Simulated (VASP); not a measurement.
# BeH2 (I4/mcm) in VASP: single point with PBE

Aim: the single point of BeH2 with PBE.

Everything below comes from runs of VASP 6.6.1. Logs are shortened: lines on timing, memory, paths and dates and some standing lists are left out, and cuts for length are marked.

**1. The cell of the first run**

It takes space group I4/mcm (No. 140, tetragonal). The conventional cell has a = 7.684 Å, b = 7.684 Å, c = 6.340 Å, α = 90.00°, β = 90.00°, γ = 90.00°. Be (site symmetry m) has 4 H at 1.18 to 1.21 Å within 1.6 Å. Within 1.7 Å of H (site symmetry 2) lie 2 Be at 1.21 Å and 2 H at 1.61 Å. H (site symmetry m2m) has 2 Be at 1.18 Å within 1.6 Å. H (site symmetry 2/m) has 2 Be at 1.18 Å within 1.6 Å.

The cell was built from a structure type or drawn by symmetry, and may not be a known phase.

**2. Single point, PBE**

The input, INCAR:

```
SYSTEM = BeH2
ALGO = Normal
EDIFF = 1E-6
ENCUT = 520
GGA = PE
ISIF = 2
ISMEAR = 0
LASPH = .TRUE.
LCHARG = .FALSE.
LREAL = Auto
LWAVE = .FALSE.
NBANDS = 34
NELM = 80
PREC = Accurate
SIGMA = 0.1
```

The input, KPOINTS:

```
k-points
0
G
  4 4 4
  0 0 0
```

The input, POSCAR:

```
BeH2
1.0
   -3.8418784400      3.8418784400      3.1700221800
    3.8418784400     -3.8418784400      3.1700221800
    3.8418784400      3.8418784400     -3.1700221800
Be H
8 16
Direct
    0.5385858800      0.0385858800      0.2035503400
    0.8350355400      0.3350355400      0.7964496600
    0.0385858800      0.8350355400      0.5000000000
    0.3350355400      0.5385858800      0.5000000000
    0.6649644600      0.4614141200      0.5000000000
    0.9614141200      0.1649644600      0.5000000000
    0.1649644600      0.6649644600      0.2035503400
    0.4614141200      0.9614141200      0.7964496600
    0.6017751700      0.2500000000      0.3517751700
    0.7500000000      0.1017751700      0.3517751700
    0.3517751700      0.8517751700      0.2035503400
    0.5000000000      0.0000000000      0.0000000000
    0.7500000000      0.3982248300      0.6482248300
    0.8982248300      0.2500000000      0.6482248300
    0.0000000000      0.5000000000      0.0000000000
    0.6482248300      0.1482248300      0.7964496600
    0.8517751700      0.6482248300      0.5000000000
    0.0000000000      0.0000000000      0.5000000000
    0.1017751700      0.7500000000      0.3517751700
    0.2500000000      0.8982248300      0.6482248300
    0.5000000000      0.5000000000      0.5000000000
    0.1482248300      0.3517751700      0.5000000000
    0.2500000000      0.6017751700      0.3517751700
    0.3982248300      0.7500000000      0.6482248300
```

Potentials or basis: VASP PAW PBE potentials, release 64 (Be, H).

Launch:

```sh
> cat potpaw_PBE.64/Be/POTCAR potpaw_PBE.64/H/POTCAR > POTCAR
> mpirun -np 1 vasp_std > vasp.out
```

OUTCAR:

```text
SYSTEM = BeH2
   EDIFF = 1E-6
   ENCUT = 520
   GGA = PE
   ISIF = 2
   ISMEAR = 0
   LASPH = .TRUE.
   LREAL = Auto
   NELM = 80
   PREC = Accurate

 ion  position               nearest neighbor table
   1  0.539  0.039  0.204-  12 1.18  11 1.18   9 1.21  10 1.21   8 2.35   7 2.37
   2  0.835  0.335  0.796-  15 1.18  16 1.18  13 1.21  14 1.21   7 2.35   8 2.37
   3  0.039  0.835  0.500-  18 1.18  17 1.18  19 1.21  20 1.21   6 2.35   5 2.37
   4  0.335  0.539  0.500-  21 1.18  22 1.18  23 1.21  24 1.21   5 2.35   6 2.37
   5  0.665  0.461  0.500-  21 1.18  17 1.18   9 1.21  13 1.21   4 2.35   3 2.37
   6  0.961  0.165  0.500-  18 1.18  22 1.18  10 1.21  14 1.21   3 2.35   4 2.37
   7  0.165  0.665  0.204-  15 1.18  11 1.18  19 1.21  23 1.21   2 2.35   1 2.37
   8  0.461  0.961  0.796-  12 1.18  16 1.18  20 1.21  24 1.21   1 2.35   2 2.37
   9  0.602  0.250  0.352-   1 1.21   5 1.21
  10  0.750  0.102  0.352-   1 1.21   6 1.21
  11  0.352  0.852  0.204-   1 1.18   7 1.18
  12  0.500  0.000  0.000-   1 1.18   8 1.18
  13  0.750  0.398  0.648-   2 1.21   5 1.21
  14  0.898  0.250  0.648-   2 1.21   6 1.21
[... 8 lines left out ...]
  23  0.250  0.602  0.352-   4 1.21   7 1.21
  24  0.398  0.750  0.648-   4 1.21   8 1.21

  LATTYP: Found a body centered tetragonal cell.
 ALAT       =     7.6837568800
 C/A-ratio  =     0.8251229781

  Lattice vectors:

 A1 = (  -3.8418784400,   3.8418784400,   3.1700221800)
 A2 = (   3.8418784400,  -3.8418784400,   3.1700221800)
 A3 = (   3.8418784400,   3.8418784400,  -3.1700221800)

Analysis of symmetry for initial positions (statically):
=====================================================================
 Subroutine PRICEL returns:
 Original cell was already a primitive cell.

 Routine SETGRP: Setting up the symmetry group for a
 body centered tetragonal supercell.

 Subroutine GETGRP returns: Found 16 space group operations
 (whereof  8 operations were pure point group operations)
 out of a pool of 16 trial point group operations.

The static configuration has the point symmetry C_4h.
 The point group associated with its full space group is D_4h.

Analysis of symmetry for dynamics (positions and initial velocities):
=====================================================================
 Subroutine PRICEL returns:
 Original cell was already a primitive cell.

 Routine SETGRP: Setting up the symmetry group for a
 body centered tetragonal supercell.

 Subroutine GETGRP returns: Found 16 space group operations
 (whereof  8 operations were pure point group operations)
 out of a pool of 16 trial point group operations.

The dynamic configuration has the point symmetry C_4h.
 The point group associated with its full space group is D_4h.

 Subroutine INISYM returns: Found 16 space group operations
 (whereof  8 operations are pure point group operations),
 and found     1 'primitive' translations

----------------------------------------------------------------------------------------

                                     Primitive cell

  volume of cell :     187.1585

  direct lattice vectors                    reciprocal lattice vectors
    -3.841878440  3.841878440  3.170022180     0.000000000  0.130144670  0.157727603
     3.841878440 -3.841878440  3.170022180     0.130144670  0.000000000  0.157727603
     3.841878440  3.841878440 -3.170022180     0.130144670  0.130144670  0.000000000

  length of vectors
     6.290397485  6.290397485  6.290397485     0.204488708  0.204488708  0.184052357

  position of ions in fractional coordinates (direct lattice)
     0.538585880  0.038585880  0.203550340
     0.835035540  0.335035540  0.796449660
     0.038585880  0.835035540  0.500000000
     0.335035540  0.538585880  0.500000000
     0.664964460  0.461414120  0.500000000
     0.961414120  0.164964460  0.500000000
[... 16 lines left out ...]
     0.250000000  0.601775170  0.351775170
     0.398224830  0.750000000  0.648224830

  ion indices of the primitive-cell ions
   primitive index   ion index
                 1           1
                 2           2
                 3           3
                 4           4
                 5           5
                 6           6
[... 16 lines left out ...]
                23          23
                24          24

----------------------------------------------------------------------------------------

 KPOINTS: k-points

Automatic generation of k-mesh.
 Grid dimensions read from file:
 generate k-points for:    4    4    4

 Generating k-lattice:

  Cartesian coordinates                     Fractional coordinates (reciprocal lattice)
     0.000000000  0.032536167  0.039431901     0.250000000  0.000000000  0.000000000
     0.032536167  0.000000000  0.039431901     0.000000000  0.250000000  0.000000000
     0.032536167  0.032536167  0.000000000     0.000000000  0.000000000  0.250000000

  Length of vectors
     0.051122177  0.051122177  0.046013089

  Shift w.r.t. Gamma in fractional coordinates (k-lattice)
     0.000000000  0.000000000  0.000000000

 Subroutine IBZKPT returns following result:
 ===========================================

 Found     13 irreducible k-points:

 Following reciprocal coordinates:
            Coordinates               Weight
  0.000000  0.000000  0.000000      1.000000
  0.250000 -0.000000  0.000000      8.000000
  0.500000 -0.000000  0.000000      4.000000
  0.250000  0.250000  0.000000      8.000000
  0.500000  0.250000  0.000000     16.000000
 -0.250000  0.250000  0.000000      4.000000
  0.500000  0.500000  0.000000      2.000000
  0.250000  0.250000  0.250000      2.000000
 -0.250000  0.250000  0.250000      4.000000
  0.500000  0.500000  0.250000      4.000000
 -0.250000  0.500000  0.250000      8.000000
 -0.250000 -0.250000  0.250000      2.000000
  0.500000  0.500000  0.500000      1.000000
   k-points           NKPTS =     13   k-points in BZ     NKDIM =     13   number of bands    NBANDS=     34
   number of dos      NEDOS =    301   number of ions     NIONS =     24
   total plane-waves  NPLWV = 110592
   dimension x,y,z NGX =    48 NGY =   48 NGZ =   48
   dimension x,y,z NGXF=    96 NGYF=   96 NGZF=   96
   ions per type =               8  16
   NGX,Y,Z   is equivalent  to a cutoff of  12.69, 12.69, 12.69 a.u.
   NGXF,Y,Z  is equivalent  to a cutoff of  25.37, 25.37, 25.37 a.u.
 SYSTEM =  BeH2
   PREC   = accura    normal or accurate (medium, high low for compatibility)
   ISTART =      0    job   : 0-new  1-cont  2-samecut
   ICHARG =      2    charge: 1-file 2-atom 10-const
   ISPIN  =      1    spin polarized calculation?
   LNONCOLLINEAR =      F non collinear calculations
   LSORBIT =      F    spin-orbit coupling
   LASPH  =      T    aspherical Exc in radial PAW
   ENCUT  =  520.0 eV  38.22 Ry    6.18 a.u.  11.70 11.70 11.70*2*pi/ulx,y,z
   NELM   =     80;   NELMIN=  2; NELMDL= -5     # of ELM steps
   EDIFF  = 0.1E-05   stopping-criterion for ELM
   LREAL  =      T    real-space projection
   EDIFFG = 0.1E-04   stopping-criterion for IOM
   NSW    =      0    number of steps for IOM
   IBRION =     -1    ionic relax: 0-MD 1-quasi-New 2-CG
   NFREE  =      0    steps in history (QN), initial steepest desc. (CG)
   ISIF   =      2    stress and relaxation
   ISYM   =      2    0-nonsym 1-usesym 2-fastsym
   POTIM  = 0.5000    time-step for ionic-motion
   TEBEG  =    0.0;   TEEND  =   0.0 temperature during run
   PSTRESS=    0.0 pullay stress
   NELECT =      32.0000    total number of electrons
   NUPDOWN=      -1.0000    fix difference up-down
   EMIN   =  10.00;   EMAX   =-10.00  energy-range for DOS
   EFERMI =   0.00;   METHOD = LEGACY
   ISMEAR =     0;   SIGMA  =   0.10  broadening in eV -4-tet -1-fermi 0-gaus
   EFERMI_NEDOS =   21; number of points for ismear=-14 and -15
   IALGO  =     38    algorithm
   IMIX   =      4    mixing-type and parameters
     AMIX     =   0.40;   BMIX     =  1.00
     AMIX_MAG =   1.60;   BMIX_MAG =  1.00
  volume/ion in A,a.u.               =       7.80        52.63
  Fermi-wavevector in a.u.,A,eV,Ry     =   0.908633  1.717067 11.233150  0.825613
  Thomas-Fermi vector in A             =   2.032582
   LORBIT       =      0    0 simple, 1 ext, 2 COOP (PROOUT), +10 PAW based schemes
   GGA     = PE    functional components
   LHFCALC =     F    Hartree Fock is set to
   AEXX    =    0.0000 exact exchange contribution
   IVDW    =     0    specifies the selected vdW correction
   LEPSILON=     F    determine dielectric tensor
   LRPA    =     F    only Hartree local field effects (RPA)
 non-spin polarized calculation
 Gauss-broadening in eV      SIGMA  =   0.10
  energy-cutoff  :      520.00
  volume of cell :      187.16
 maximum number of plane-waves:      5063
 NGX is ok and might be reduce to    48
   NGX = 23   NGY = 23   NGZ = 23

 number of electron      32.0000010 magnetization

 Free energy of the ion-electron system (eV)
  ---------------------------------------------------
  ext. energy  EPLUGINS =         0.00000000
  ---------------------------------------------------
  free energy    TOTEN  =       -72.80068663 eV

  energy without entropy =      -72.80068663  energy(sigma->0) =      -72.80068663

 E-fermi :  -1.3049     XC(G=0):  -7.2720

 val. band max:       -1.7209607835   @ k =   0.5000   0.5000   0.5000
 cond. band min:       3.2310380153   @ k =   0.5000   0.5000   0.0000
 fundamental gap:      4.9519987988
 Fermi energy:        -1.3048813109

 k-point     1 :       0.0000    0.0000    0.0000
  band No.  band energies     occupation
      1     -10.2680      2.00000
      2      -8.5064      2.00000
      3      -7.2813      2.00000
      4      -6.6609      2.00000
      5      -6.6609      2.00000
      6      -6.3802      2.00000
[... 20 lines left out ...]
     27       7.8487      0.00000
     28       8.2135      0.00000

 k-point     2 :       0.2500   -0.0000    0.0000
  band No.  band energies     occupation
      1     -10.0665      2.00000
      2      -8.8462      2.00000
      3      -7.3935      2.00000
      4      -7.1739      2.00000
      5      -6.8211      2.00000
      6      -6.5403      2.00000
[... 333 lines left out ...]
 k-point    13 :       0.5000    0.5000    0.5000
  band No.  band energies     occupation
      1      -9.7383      2.00000
      2      -8.8015      2.00000
      3      -8.1575      2.00000
      4      -8.1575      2.00000
      5      -6.4761      2.00000
      6      -5.6252      2.00000
[... 20 lines left out ...]
     27       7.3391      0.00000
     28       7.7575      0.00000
 [bands above 28 left out]

------------------------ aborting loop because EDIFF is reached ----------------------------------------

  FORCE on cell =-STRESS in cart. coord.  units (eV):
  Direction    XX          YY          ZZ          XY          YZ          ZX
  --------------------------------------------------------------------------------------
  -------------------------------------------------------------------------------------
  Total       40.4385806     40.4385806     41.4145085      0.0000000     -0.0000000      0.0000000
  in kB      346.1759995    346.1759995    354.5304671      0.0000000     -0.0000000      0.0000000
  external PRESSURE =     348.9608220 kB  Pullay stress =       0.0000000 kB

 VOLUME and BASIS-vectors are now :
 -----------------------------------------------------------------------------
  energy-cutoff  :      520.00
  volume of cell :      187.16
      direct lattice vectors                 reciprocal lattice vectors
    -3.841878440  3.841878440  3.170022180     0.000000000  0.130144670  0.157727603
     3.841878440 -3.841878440  3.170022180     0.130144670  0.000000000  0.157727603
     3.841878440  3.841878440 -3.170022180     0.130144670  0.130144670  0.000000000

 POSITION                                       TOTAL-FORCE (eV/Angst)
 -----------------------------------------------------------------------------------
     -1.13892      2.70295      1.18439        -0.035655     -0.035655      0.205706
      1.13892      4.98080      1.18439         0.035655      0.035655      0.205706
      4.98080     -1.13892      1.18439         0.035655     -0.035655      0.205706
      2.70295      1.13892      1.18439        -0.035655      0.035655      0.205706
      1.13892      2.70295      1.98563         0.035655     -0.035655     -0.205706
     -1.13892      4.98080      1.98563        -0.035655      0.035655     -0.205706
[... 16 lines left out ...]
      2.70295      0.00000      1.58501        -1.605231      0.000000      0.000000
      3.84188      1.13892      1.58501        -0.000000      1.605231     -0.000000
 -----------------------------------------------------------------------------------
    total drift:                               -0.000000      0.000000     -0.000000

  FREE ENERGIE OF THE ION-ELECTRON SYSTEM (eV)
  ---------------------------------------------------
  free  energy   TOTEN  =       -72.8006866270 eV

  energy  without entropy=      -72.8006866270  energy(sigma->0) =      -72.80068663
```

Run time: 2.3 min. Hardware: 1 thread of Intel Xeon Platinum 8488C (Sapphire Rapids), shared host; peak memory 0.34 GiB.

What came out:

```yaml
Free_energy: -72.8007 eV
Pressure: 34.9 GPa
Largest_force: 1.605 eV/Å
Band_gap_on_the_k_mesh: 4.95 eV (least direct gap 5.32 eV)
```

Forces on the atoms (eV/Å):
```
Be  -0.036 -0.036  0.206
Be   0.036  0.036  0.206
Be   0.036 -0.036  0.206
Be  -0.036  0.036  0.206
Be   0.036 -0.036 -0.206
Be  -0.036  0.036 -0.206
Be  -0.036 -0.036 -0.206
Be   0.036  0.036 -0.206
H    0.000 -1.605  0.000
H   -1.605  0.000  0.000
H    0.038  0.038  0.000
H    0.000  0.000  0.000
H    1.605  0.000  0.000
H    0.000  1.605  0.000
H    0.000  0.000  0.000
H   -0.038 -0.038  0.000
H   -0.038  0.038  0.000
H    0.000  0.000  0.000
H    0.000 -1.605  0.000
H    1.605  0.000  0.000
H    0.000  0.000  0.000
H    0.038 -0.038  0.000
H   -1.605  0.000  0.000
H    0.000  1.605  0.000
```

Levels at points of the mesh, in eV from the valence-band top:
```tsv
k point	band 13	band 14	band 15	band 16	band 17	band 18	band 19	band 20
(0.00, 0.00, 0.00)	-1.96	-1.74	-0.78	-0.75	5.91	5.91	6.38	6.56
(0.50, 0.00, 0.00)	-2.02	-2.02	-0.87	-0.87	6.21	6.21	6.78	6.78
(0.50, 0.50, 0.00)	-2.14	-2.07	-1.26	-0.37	4.95	6.60	7.06	7.47
(0.50, 0.50, 0.50)	-2.06	-2.06	-1.80	0.00	6.26	6.77	6.84	6.92
```

Caveat: the cell stands under pressure; forces of over 1 eV/Å act on the atoms, so gaps and moduli don't describe the material at rest. A k mesh can miss the band edges.
